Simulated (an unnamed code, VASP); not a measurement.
B4Pb in VASP and in the unnamed code

```
CELL_PARAMETERS angstrom
3.15494 0.00000 0.00000
0.00000 3.34238 0.00000
0.00000 0.00000 7.42658
ATOMIC_POSITIONS crystal
B 0.25065 0.50000 0.36961
B 0.74935 0.50000 0.36961
B 0.25065 0.50000 0.63039
B 0.74935 0.50000 0.63039
Pb 0.50000 0.50000 0.00000
```

Alike in both runs: functional PBE; k mesh 12 × 12 × 6; occupations gaussian, width 0.1 eV; no spin polarisation.

The unnamed code relaxed the structure, and its values are those at the end. VASP's run is a single point on that final structure, the one shown.

```csv
,VASP,unnamed code
version,VASP 6.6.1,unnamed code
potentials or method,"VASP PAW PBE potentials, release 64 (B, Pb_d)","scalar-relativistic, plane waves, PAW"
plane-wave cutoff (eV),520,420
valence electrons in the cell,26,26
```

```tsv
	VASP	unnamed code	unnamed code less VASP
gap on the k mesh at the Fermi level (eV)	none	none	-
pressure (GPa)	0.0	0.0	+0.05
```

A gap of «none» marks a metal or a gap that the smearing closes.

Spin-orbit coupling is off throughout.

Time and hardware:

- unnamed code: 36 s of wall time on 1 thread of an AMD EPYC 9R45 (Zen 5), started by `dft run input.yaml --threads 1 --pin off --max-ram 2560MiB --backend cpu --events-out ev --progress --plain --runs-dir out`.

Each run was timed once on a shared host, so it is rough. The unnamed code's time covers its whole relaxation, of 8 steps. The unnamed code was a development build.
